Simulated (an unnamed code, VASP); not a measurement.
**Two plane-wave programs on ZrS2**

File INCAR:

```
SYSTEM = ZrS2
  PREC = Accurate
  ENCUT = 400
  EDIFF = 1E-6
  ISMEAR = 0
  SIGMA = 0.02
  LREAL = .FALSE.
  LASPH = .TRUE.
  NELM = 120
  ALGO = Normal
  ISIF = 2
  LWAVE = .FALSE.
  LCHARG = .TRUE.
  LDIPOL = .TRUE.
  IDIPOL = 3
  DIPOL = 0.5 0.5 0.500
  GGA = PE
  IVDW = 12
  LELF = .TRUE.
  LVHAR = .TRUE.
  LVACPOTAV = .TRUE.
  NBANDS = 19
  GGA_COMPAT = .FALSE.
  NELMDL = -8
```

The input KPOINTS:

```
regular mesh
0
G
  9 9 1
  0 0 0
```

The input POSCAR:

```
ZrS2
1.0
    3.7190000000      0.0000000000      0.0000000000
   -1.8595000000      3.2207484767      0.0000000000
    0.0000000000      0.0000000000     32.0000000000
Zr S
1 2
Direct
    0.0000000000      0.0000000000      0.5000000000
    0.3333333333      0.6666666667      0.5492343750
    0.3333333333      0.6666666667      0.4507656250
```

Input for the unnamed code:

```yaml
crystal:
  lattice:
    - [3.719, 0.0, 0.0]
    - [-1.8595, 3.2207484767, 0.0]
    - [0.0, 0.0, 32.0]
  atoms:
    - { symbol: Zr, position: [0.0, 0.0, 0.5] }
    - { symbol: S, position: [0.3333333333, 0.6666666667, 0.549234375] }
    - { symbol: S, position: [0.3333333333, 0.6666666667, 0.450765625] }
  periodic: [true, true, false]
basis:
  ecutwfc: 420
kpoints:
  mp_grid: { grid: [9, 9, 1] }
hamiltonian:
  xc: pbe
  pseudopotentials: { kind: paw, paw: { folder: soft_1 } }
  dispersion: d3bj
scf:
  occupations: { method: gaussian, width: 0.02 }
output:
  forces: true
  stress: true
  eigenvalues: true
```

Alike in both runs: task single point; functional PBE; dispersion D3(BJ); k mesh 9 × 9 × 1; occupations gaussian, width 0.02 eV; no spin polarisation.

|  | VASP | unnamed code |
| --- | --- | --- |
| version | VASP 6.6.1 | unnamed code |
| potentials or method | VASP PAW PBE potentials, release 64 (Zr_sv, S), cutoff 400 eV | scalar-relativistic, plane waves, PAW |
| valence electrons in the cell | 24 | 24 |

|  | VASP | unnamed code | unnamed code less VASP |
| --- | --- | --- | --- |
| gap on the k mesh at the Fermi level (eV) | 0.98 | 0.97 | -0.009 |
| least direct gap on the mesh (eV) | 1.18 | 1.17 | -0.012 |
| rms of the force components (eV/Å) | 0.270 | 0.270 | +0.0001 |

Atom by atom the forces differ by 0.000 eV/Å (rms over components).

How long it took:

- unnamed code: 8.3 s of wall time on 1 thread of an AMD EPYC 7R43 (Zen 3), started by `dft run input.yaml --threads 1 --pin off --max-ram 3072MiB --backend cpu --events-out ev --progress --plain --runs-dir out`.

Each run was timed once on a host shared with other jobs, which can slow it. A run may also have computed things that aren't shown. The unnamed code was a development build. These times show the scale of the cost.
